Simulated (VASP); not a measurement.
# Ti4H (P6/mmm) in VASP: single point with PBE

Aim: the single point of Ti4H with PBE.

Everything below comes from runs of VASP 6.6.1. Logs are shortened: lines on timing, memory, paths and dates and some standing lists are left out, and cuts for length are marked.

## Step 1: The cell of the first run

It takes space group P6/mmm (No. 191, hexagonal). The conventional cell has a = 5.349 Å, b = 5.349 Å, c = 3.115 Å, α = 90.00°, β = 90.00°, γ = 120.00°. Ti (site symmetry mmm) has 10 Ti at 2.67 to 3.11 Å and 2 H at 2.67 Å within 3.5 Å. Within 2.1 Å of Ti (site symmetry 6/mmm) lie 2 H at 1.56 Å. H (site symmetry 6/mmm) has 2 Ti at 1.56 Å within 2.1 Å.

The cell was generated, and may not be a known phase.

## Step 2: Single point, PBE, collinear spin

Input file INCAR:

```
SYSTEM = Ti4H
PREC     = Accurate       ! precision mode
ENCUT    = 500            ! plane-wave cutoff, eV
EDIFF    = 1E-6           ! SCF threshold, eV
ISMEAR   = 0              ! smearing method
SIGMA    = 0.1            ! smearing width, eV
LREAL    = .FALSE.        ! projectors in reciprocal space
LASPH    = .TRUE.         ! aspherical terms in the spheres
NELM     = 200            ! most SCF steps
ALGO     = Normal         ! electronic algorithm
ISIF     = 2              ! what is computed and relaxed
LWAVE    = .FALSE.        ! write WAVECAR
LCHARG   = .FALSE.        ! write CHGCAR
ISPIN    = 2              ! spin polarisation
MAGMOM   = 1 1 1 1 0      ! initial moments
LORBIT   = 11             ! projections on sites
LMAXMIX  = 4              ! l up to which the mixer works
GGA      = PE             ! functional
NBANDS   = 36             ! bands
GGA_COMPAT= .FALSE.
```

Input file KPOINTS:

```
regular mesh
0
G
  6 6 6
  0 0 0
```

Input file POSCAR:

```
Ti4H
1.0
    5.3492558615      0.0000000000      0.0000000000
   -2.6746279308      4.6325914674      0.0000000000
    0.0000000000      0.0000000000      3.1148672820
Ti H
4 1
Direct
    0.5000000000      0.0000000000      0.0000000000
    0.0000000000      0.5000000000      0.0000000000
    0.5000000000      0.5000000000      0.0000000000
    0.0000000000      0.0000000000      0.5000000000
    0.0000000000      0.0000000000      0.0000000000
```

Potentials or basis: VASP PAW PBE potentials, release 64 (Ti_sv, H).

Started as:

```console
$ cat potpaw_PBE.64/Ti_sv/POTCAR potpaw_PBE.64/H/POTCAR > POTCAR
$ mpirun -np 1 vasp_std > vasp.out
```

OUTCAR:

```text
SYSTEM = Ti4H
   PREC = Accurate
   ENCUT = 500
   EDIFF = 1E-6
   ISMEAR = 0
   LREAL = .FALSE.
   LASPH = .TRUE.
   NELM = 200
   ISIF = 2
   ISPIN = 2
   LORBIT = 11
   GGA = PE

 ion  position               nearest neighbor table
   1  0.500  0.000  0.000-   2 2.67   2 2.67   3 2.67   3 2.67
   2  0.000  0.500  0.000-   1 2.67   1 2.67   3 2.67   3 2.67
   3  0.500  0.500  0.000-   2 2.67   2 2.67   1 2.67   1 2.67
   4  0.000  0.000  0.500-   5 1.56   5 1.56
   5  0.000  0.000  0.000-   4 1.56   4 1.56

  LATTYP: Found a hexagonal cell.
 ALAT       =     5.3492558615
 C/A-ratio  =     0.5822991763

  Lattice vectors:

 A1 = (   5.3492558615,   0.0000000000,   0.0000000000)
 A2 = (  -2.6746279308,   4.6325914674,   0.0000000000)
 A3 = (   0.0000000000,   0.0000000000,   3.1148672820)

Analysis of symmetry for initial positions (statically):
=====================================================================
 Subroutine PRICEL returns:
 Original cell was already a primitive cell.

 Routine SETGRP: Setting up the symmetry group for a
 hexagonal supercell.

 Subroutine GETGRP returns: Found 24 space group operations
 (whereof 24 operations were pure point group operations)
 out of a pool of 24 trial point group operations.

The static configuration has the point symmetry D_6h.

Analysis of symmetry for dynamics (positions and initial velocities):
=====================================================================
 Subroutine PRICEL returns:
 Original cell was already a primitive cell.

 Routine SETGRP: Setting up the symmetry group for a
 hexagonal supercell.

 Subroutine GETGRP returns: Found 24 space group operations
 (whereof 24 operations were pure point group operations)
 out of a pool of 24 trial point group operations.

The dynamic configuration has the point symmetry D_6h.

Analysis of structural, dynamic, and magnetic symmetry:
=====================================================================
 Subroutine PRICEL returns:
 Original cell was already a primitive cell.

 Routine SETGRP: Setting up the symmetry group for a
 hexagonal supercell.

 Subroutine GETGRP returns: Found 24 space group operations
 (whereof 24 operations were pure point group operations)
 out of a pool of 24 trial point group operations.

The overall configuration has the point symmetry D_6h.

 Subroutine INISYM returns: Found 24 space group operations
 (whereof 24 operations are pure point group operations),
 and found     1 'primitive' translations

----------------------------------------------------------------------------------------

                                     Primitive cell

  volume of cell :      77.1893

  direct lattice vectors                    reciprocal lattice vectors
     5.349255861  0.000000000  0.000000000     0.186941890  0.107930950  0.000000000
    -2.674627931  4.632591467  0.000000000     0.000000000  0.215861901  0.000000000
     0.000000000  0.000000000  3.114867282     0.000000000  0.000000000  0.321040966

  length of vectors
     5.349255861  5.349255862  3.114867282     0.215861901  0.215861901  0.321040966

  position of ions in fractional coordinates (direct lattice)
     0.500000000  0.000000000  0.000000000
     0.000000000  0.500000000  0.000000000
     0.500000000  0.500000000  0.000000000
     0.000000000  0.000000000  0.500000000
     0.000000000  0.000000000  0.000000000

  ion indices of the primitive-cell ions
   primitive index   ion index
                 1           1
                 2           2
                 3           3
                 4           4
                 5           5

----------------------------------------------------------------------------------------

 KPOINTS: regular mesh

Automatic generation of k-mesh.
 Grid dimensions read from file:
 generate k-points for:    6    6    6

 Generating k-lattice:

  Cartesian coordinates                     Fractional coordinates (reciprocal lattice)
     0.031156982  0.017988492  0.000000000     0.166666667  0.000000000  0.000000000
     0.000000000  0.035976983  0.000000000     0.000000000  0.166666667  0.000000000
     0.000000000  0.000000000  0.053506828     0.000000000  0.000000000  0.166666667

  Length of vectors
     0.035976983  0.035976983  0.053506828

  Shift w.r.t. Gamma in fractional coordinates (k-lattice)
     0.000000000  0.000000000  0.000000000

 Subroutine IBZKPT returns following result:
 ===========================================

 Found     28 irreducible k-points:

 Following reciprocal coordinates:
            Coordinates               Weight
  0.000000  0.000000  0.000000      1.000000
  0.166667  0.000000  0.000000      6.000000
  0.333333  0.000000  0.000000      6.000000
  0.500000  0.000000  0.000000      3.000000
  0.166667  0.166667  0.000000      6.000000
  0.333333  0.166667  0.000000     12.000000
[... 16 lines left out ...]
  0.166667  0.000000  0.500000      6.000000
  0.333333  0.000000  0.500000      6.000000
 [... further k-points ...]
   k-points           NKPTS =     28   k-points in BZ     NKDIM =     28   number of bands    NBANDS=     36
   number of dos      NEDOS =    301   number of ions     NIONS =      5
   total plane-waves  NPLWV =  38400
   dimension x,y,z NGX =    40 NGY =   40 NGZ =   24
   dimension x,y,z NGXF=    80 NGYF=   80 NGZF=   48
   ions per type =               4   1
   NGX,Y,Z   is equivalent  to a cutoff of  12.43, 12.43, 12.81 a.u.
   NGXF,Y,Z  is equivalent  to a cutoff of  24.86, 24.86, 25.62 a.u.
 SYSTEM =  Ti4H
   PREC   = accura    normal or accurate (medium, high low for compatibility)
   ISTART =      0    job   : 0-new  1-cont  2-samecut
   ICHARG =      2    charge: 1-file 2-atom 10-const
   ISPIN  =      2    spin polarized calculation?
   LNONCOLLINEAR =      F non collinear calculations
   LSORBIT =      F    spin-orbit coupling
   LASPH  =      T    aspherical Exc in radial PAW
   ENCUT  =  500.0 eV  36.75 Ry    6.06 a.u.   9.75  9.75  5.68*2*pi/ulx,y,z
   NELM   =    200;   NELMIN=  2; NELMDL= -5     # of ELM steps
   EDIFF  = 0.1E-05   stopping-criterion for ELM
   LREAL  =      F    real-space projection
   EDIFFG = 0.1E-04   stopping-criterion for IOM
   NSW    =      0    number of steps for IOM
   IBRION =     -1    ionic relax: 0-MD 1-quasi-New 2-CG
   NFREE  =      0    steps in history (QN), initial steepest desc. (CG)
   ISIF   =      2    stress and relaxation
   ISYM   =      2    0-nonsym 1-usesym 2-fastsym
   POTIM  = 0.5000    time-step for ionic-motion
   TEBEG  =    0.0;   TEEND  =   0.0 temperature during run
   PSTRESS=    0.0 pullay stress
   NELECT =      49.0000    total number of electrons
   NUPDOWN=      -1.0000    fix difference up-down
   EMIN   =  10.00;   EMAX   =-10.00  energy-range for DOS
   EFERMI =   0.00;   METHOD = LEGACY
   ISMEAR =     0;   SIGMA  =   0.10  broadening in eV -4-tet -1-fermi 0-gaus
   EFERMI_NEDOS =   21; number of points for ismear=-14 and -15
   IALGO  =     38    algorithm
   IMIX   =      4    mixing-type and parameters
     AMIX     =   0.40;   BMIX     =  1.00
     AMIX_MAG =   1.60;   BMIX_MAG =  1.00
  volume/ion in A,a.u.               =      15.44       104.18
  Fermi-wavevector in a.u.,A,eV,Ry     =   1.406980  2.658806 26.933989  1.979592
  Thomas-Fermi vector in A             =   2.529285
   LORBIT       =     11    0 simple, 1 ext, 2 COOP (PROOUT), +10 PAW based schemes
   GGA     = PE    functional components
   LHFCALC =     F    Hartree Fock is set to
   AEXX    =    0.0000 exact exchange contribution
   IVDW    =     0    specifies the selected vdW correction
   LEPSILON=     F    determine dielectric tensor
   LRPA    =     F    only Hartree local field effects (RPA)
 spin polarized calculation
 Gauss-broadening in eV      SIGMA  =   0.10
  energy-cutoff  :      500.00
  volume of cell :       77.19
 maximum number of plane-waves:      1986
 NGX is ok and might be reduce to    40

 number of electron      49.0000001 magnetization       1.1251834

 Free energy of the ion-electron system (eV)
  ---------------------------------------------------
  ext. energy  EPLUGINS =         0.00000000
  ---------------------------------------------------
  free energy    TOTEN  =       -32.80498295 eV

  energy without entropy =      -32.76265233  energy(sigma->0) =      -32.78381764

 E-fermi :   7.2364     XC(G=0): -11.0885

 val. band max:        7.2328067780   @ k =   0.3333   0.1667   0.0000
 cond. band min:       7.2418973523   @ k =   0.1667   0.1667   0.1667
 fundamental gap:      0.0090905743
 Fermi energy:         7.2364392226

 spin component 1

 k-point     1 :       0.0000    0.0000    0.0000
  band No.  band energies     occupation
      1     -49.6214      1.00000
      2     -49.4619      1.00000
      3     -49.4619      1.00000
      4     -49.3367      1.00000
      5     -26.3333      1.00000
      6     -26.0690      1.00000
[... 925 lines left out ...]
     35      10.1206      0.00000
     36      10.2399      0.00000

 [... further k-points ...]

 spin component 2

 k-point     1 :       0.0000    0.0000    0.0000
  band No.  band energies     occupation
      1     -49.4121      1.00000
      2     -49.2515      1.00000
      3     -49.2515      1.00000
      4     -49.2272      1.00000
      5     -26.1125      1.00000
      6     -25.8348      1.00000
[... 925 lines left out ...]
     35      10.2772      0.00000
     36      10.2962      0.00000

 [... further k-points ...]

------------------------ aborting loop because EDIFF is reached ----------------------------------------

  FORCE on cell =-STRESS in cart. coord.  units (eV):
  Direction    XX          YY          ZZ          XY          YZ          ZX
  --------------------------------------------------------------------------------------
  -------------------------------------------------------------------------------------
  Total       -0.1101971     -0.1101971      0.1186304      0.0000000      0.0000000      0.0000000
  in kB       -2.2873043     -2.2873043      2.4623487      0.0000000      0.0000000      0.0000000
  external PRESSURE =      -0.7040867 kB  Pullay stress =       0.0000000 kB

 VOLUME and BASIS-vectors are now :
 -----------------------------------------------------------------------------
  energy-cutoff  :      500.00
  volume of cell :       77.19
      direct lattice vectors                 reciprocal lattice vectors
     5.349255861  0.000000000  0.000000000     0.186941890  0.107930950  0.000000000
    -2.674627931  4.632591467  0.000000000     0.000000000  0.215861901  0.000000000
     0.000000000  0.000000000  3.114867282     0.000000000  0.000000000  0.321040966

 POSITION                                       TOTAL-FORCE (eV/Angst)
 -----------------------------------------------------------------------------------
      2.67463      0.00000      0.00000         0.000000      0.000000      0.000000
     -1.33731      2.31630      0.00000         0.000000      0.000000      0.000000
      1.33731      2.31630      0.00000        -0.000000      0.000000      0.000000
      0.00000      0.00000      1.55743         0.000000      0.000000      0.000000
      0.00000      0.00000      0.00000         0.000000      0.000000      0.000000
 -----------------------------------------------------------------------------------
    total drift:                               -0.000000      0.000000     -0.000000

  FREE ENERGIE OF THE ION-ELECTRON SYSTEM (eV)
  ---------------------------------------------------
  free  energy   TOTEN  =       -32.8049829458 eV

  energy  without entropy=      -32.7626523275  energy(sigma->0) =      -32.78381764

 total charge

# of ion       s       p       d       tot
------------------------------------------
    1        2.236   6.077   1.941  10.254
    2        2.236   6.077   1.941  10.254
    3        2.236   6.077   1.941  10.254
    4        2.222   6.193   1.961  10.376
    5        0.619   0.034   0.000   0.652
--------------------------------------------------
tot          9.548  24.457   7.785  41.790

 magnetization (x)

# of ion       s       p       d       tot
------------------------------------------
    1        0.004   0.013   0.220   0.236
    2        0.004   0.013   0.220   0.236
    3        0.004   0.013   0.220   0.236
    4        0.000   0.009   0.112   0.121
    5       -0.001   0.002   0.000   0.001
--------------------------------------------------
tot          0.010   0.049   0.771   0.829
```

Wall time 2.3 min (1 thread of Intel Xeon (Emerald Rapids), shared host); peak memory 0.27 GiB.

Results:

| Quantity | Value |
| --- | --- |
| Free energy | -32.8050 eV |
| Pressure | -0.1 GPa |
| Net moment | 1.13 μB per cell |
| Site moments | Ti +0.24, +0.12 (each value once); H +0.00 μB |
| Valence electrons inside the program's atomic spheres | Ti 10.25, 10.38 (each value once); H 0.65 |

Caveat: a moment this small can come from the mesh or the smearing.
